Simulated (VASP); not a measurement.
Tl:

```
Tl
1.0
     3.45600    0.00000    0.00000
    -1.72800    2.99298    0.00000
     0.00000    0.00000    5.52500
Tl
2
Direct
  0.33333 0.66667 0.25000
  0.66667 0.33333 0.75000
```

```yaml
Program: VASP 6.6.1
Task: relaxation of cell and atoms
Functional: PBEsol
Potentials_or_basis: VASP PAW PBE potentials, release 64 (Tl_d)
Cutoff: 500 eV
k_mesh: 6 × 6 × 3
Occupations: gaussian, width 0.1 eV
Spin: no spin polarisation
```

At the start: pressure -0.1 GPa; volume 28.57 Å³/atom.

How do energy, volume and symmetry change on relaxing?

Over 5 steps the energy falls by 5.2 meV/atom and the volume is 28.52 Å³/atom (-0.2 %); space group P6_3/mmc (No. 194, to 0.1 Å) before and after.

Step by step:
```
step  energy change (eV)  largest force (eV/Å)  pressure (GPa)  volume (Å³)
   1              0.0000                0.0000           -0.13        57.15
   2             -0.0090                0.0000            0.01        56.94
   3             -0.0103                0.0000            0.12        56.83
   4             -0.0103                0.0000            0.13        56.82
   5             -0.0104                0.0000            0.00        57.03
```

Final structure:
```
Tl
1.0
     3.49364    0.00000    0.00000
    -1.74682    3.02558    0.00000
     0.00000    0.00000    5.39537
Tl
2
Direct
  0.33333 0.66667 0.25000
  0.66667 0.33333 0.75000
```

Caveat: the k points lie up to 0.39 Å⁻¹ apart in the final cell, too coarse for converged energies and pressures of a metal; the PAW data sets were made with another functional, which shifts forces and pressure a little.

Cost: the PBEsol cell relaxation behind this (2 atoms in its input) took 32 s of wall time on one MPI rank of Intel Xeon 8481C. Command: `mpirun -np 1 vasp_std > vasp.out`. The host was shared with other jobs.
